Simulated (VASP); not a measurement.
Ca3Mg13O16:

```
O Mg Ca
1.0
     8.63902    0.00000    0.00000
     0.00000    8.63902    0.00000
     0.00000    0.00000    8.63902
O Mg Ca
32 26 6
Cartesian
  2.1348 0.0331 8.6367
  2.1848 0.0262 4.3046
  2.1245 4.3263 0.0207
  2.1514 4.3475 4.3463
  6.5172 8.6218 0.0174
  6.4827 8.6274 4.3073
  6.4749 4.3440 0.0344
  6.4677 4.3508 4.2993
  8.6288 2.1458 0.0262
  0.0148 2.1780 4.2996
  0.0225 6.4789 0.0008
  8.6361 6.5010 4.2973
  4.3060 2.1707 0.0168
  4.2840 2.1477 4.3387
  4.3043 6.4859 0.0071
  4.2926 6.4752 4.3041
  8.6209 8.6240 2.1418
  0.0099 0.0147 6.4937
  0.0461 4.3555 2.1496
  0.0105 4.3405 6.4705
  4.3303 0.0238 2.1854
  4.3213 0.0050 6.4864
  4.3262 4.3366 2.1445
  4.3298 4.3336 6.4350
  2.1729 2.1331 2.1573
  2.1545 2.1566 6.4637
  2.1500 6.5086 2.1489
  2.1513 6.4845 6.5084
  6.4977 2.1794 2.1652
  6.4679 2.1306 6.4854
  6.4727 6.4709 2.1346
  6.4529 6.4585 6.5053
  8.6191 0.0235 0.0044
  8.6296 0.0164 4.3327
  0.0030 4.3325 0.0020
  8.6270 4.2981 4.3273
  4.3580 0.0121 0.0090
  4.3361 0.0113 4.3402
  4.3329 4.3417 8.6311
  4.3388 4.3099 4.2857
  2.1889 2.1640 4.2801
  2.1726 6.4508 8.6334
  2.1685 6.4439 4.3116
  6.4932 2.2045 0.0059
  6.4543 2.1835 4.3163
  6.4998 6.4482 0.0064
  2.1830 0.0060 2.1765
  2.1255 0.0008 6.5037
  2.1706 4.3365 2.1017
  2.1669 4.3076 6.4666
  6.4668 8.6159 2.2045
  6.5056 8.6262 6.4877
  0.0105 2.1404 2.1467
  8.6249 2.1660 6.4755
  8.6243 6.4654 6.4836
  4.3066 2.1574 6.4682
  4.3340 6.4857 2.1861
  4.3419 6.4628 6.4738
  2.1765 2.1856 8.6262
  6.4567 6.5047 4.2956
  6.4387 4.3215 2.1504
  6.4847 4.3390 6.4932
  8.6353 6.4633 2.1204
  4.3659 2.1763 2.1415
```

| Quantity | Value |
| --- | --- |
| Program | VASP 6.6.1 |
| Task | relaxation of volume and atoms at fixed shape |
| Functional | PBEsol |
| Potentials or basis | VASP PAW PBE potentials, release 64 (O, Mg, Ca_sv) |
| Cutoff | 700 eV |
| k mesh | 1 × 1 × 1, shifted |
| Occupations | fermi-dirac, width 0.05 eV |
| Spin | no spin polarisation |

At the start: pressure 3.7 GPa; volume 10.07 Å³/atom.

Question: Where does the relaxation end?

Answer: Over 12 steps the energy falls by 57.1 meV/atom and the volume is 10.19 Å³/atom (+1.1 %); space group P1 (No. 1, to 0.1 Å) before and after.

Step by step:
| step | energy change (eV) | largest force (eV/Å) | pressure (GPa) | volume (Å³) |
| --- | --- | --- | --- | --- |
| 1 | 0.0000 | 2.9945 | 3.75 | 644.75 |
| 2 | -2.9703 | 0.8697 | -3.30 | 666.99 |
| 3 | -2.9753 | 0.8930 | -3.53 | 667.97 |
| 4 | -3.5338 | 0.3165 | 0.44 | 649.50 |
| 5 | -3.5390 | 0.3308 | 0.91 | 647.57 |
| 6 | -3.6222 | 0.1734 | 0.19 | 650.85 |
| 7 | -3.6282 | 0.1991 | -0.04 | 651.98 |
| 8 | -3.6466 | 0.0962 | -0.13 | 652.33 |
| 9 | -3.6496 | 0.0842 | -0.18 | 652.54 |
| 10 | -3.6546 | 0.0602 | 0.11 | 651.36 |
| 11 | -3.6547 | 0.0620 | 0.15 | 651.21 |
| 12 | -3.6563 | 0.0243 | -0.03 | 651.97 |

Final structure:
```
CELL_PARAMETERS angstrom
8.67111 0.00000 0.00000
0.00000 8.67111 0.00000
0.00000 0.00000 8.67111
ATOMIC_POSITIONS crystal
O 0.25017 0.98903 0.99996
O 0.24995 0.99996 0.50040
O 0.25010 0.51276 0.99996
O 0.25015 0.50023 0.49982
O 0.75017 0.00097 0.99977
O 0.75007 0.01110 0.49974
O 0.75016 0.50230 0.99967
O 0.74997 0.48689 0.49957
O 0.98923 0.25081 0.99434
O 0.00044 0.25006 0.50431
O 0.99957 0.75044 0.98758
O 0.01180 0.74941 0.51253
O 0.51250 0.25139 0.98698
O 0.49968 0.25048 0.51216
O 0.49964 0.75102 0.99537
O 0.48853 0.75041 0.50542
O 0.00341 0.01016 0.25000
O 0.00317 0.00136 0.74986
O 0.01401 0.48914 0.24982
O 0.01371 0.49834 0.74956
O 0.49712 0.99081 0.24994
O 0.49690 0.99934 0.75014
O 0.48688 0.51210 0.24974
O 0.48632 0.50277 0.74992
O 0.24053 0.24682 0.26245
O 0.24894 0.24694 0.73870
O 0.25977 0.75338 0.25065
O 0.25105 0.75326 0.75020
O 0.76172 0.23727 0.24922
O 0.75232 0.23706 0.74942
O 0.73875 0.76436 0.23778
O 0.74770 0.76455 0.76091
Mg 0.99801 0.00059 0.99618
Mg 0.00379 0.00659 0.50338
Mg 0.00355 0.50072 0.99521
Mg 0.00975 0.49392 0.50363
Mg 0.50213 0.99447 0.99644
Mg 0.49613 0.00056 0.50395
Mg 0.49655 0.50753 0.99578
Mg 0.49013 0.50072 0.50411
Mg 0.24770 0.24911 0.50231
Mg 0.25272 0.75154 0.99635
Mg 0.25191 0.75182 0.50332
Mg 0.75254 0.24427 0.99585
Mg 0.75320 0.24589 0.50391
Mg 0.74725 0.75654 0.99710
Mg 0.25055 0.99771 0.25300
Mg 0.25001 0.99816 0.74721
Mg 0.25058 0.50450 0.25267
Mg 0.25002 0.50371 0.74707
Mg 0.75042 0.00261 0.24721
Mg 0.75019 0.00208 0.75259
Mg 0.00106 0.24772 0.25334
Mg 0.00086 0.24681 0.74756
Mg 0.00721 0.75436 0.75165
Mg 0.49947 0.24628 0.74802
Mg 0.49553 0.75344 0.24652
Mg 0.49364 0.75407 0.75199
Ca 0.24868 0.25027 0.99812
Ca 0.74798 0.75397 0.50216
Ca 0.75051 0.49835 0.24824
Ca 0.74994 0.49875 0.75112
Ca 0.00375 0.75221 0.24788
Ca 0.50073 0.24890 0.25188
```

Caveat: the PAW data sets were made with another functional, which shifts forces and pressure a little.

The PBEsol cell relaxation behind this (64 atoms in its input) needed 64 min of wall time on one MPI rank of Intel Xeon 6975P-C (Granite Rapids). Command: `mpirun -np 1 vasp_std > vasp.out`. The host was shared with other jobs.
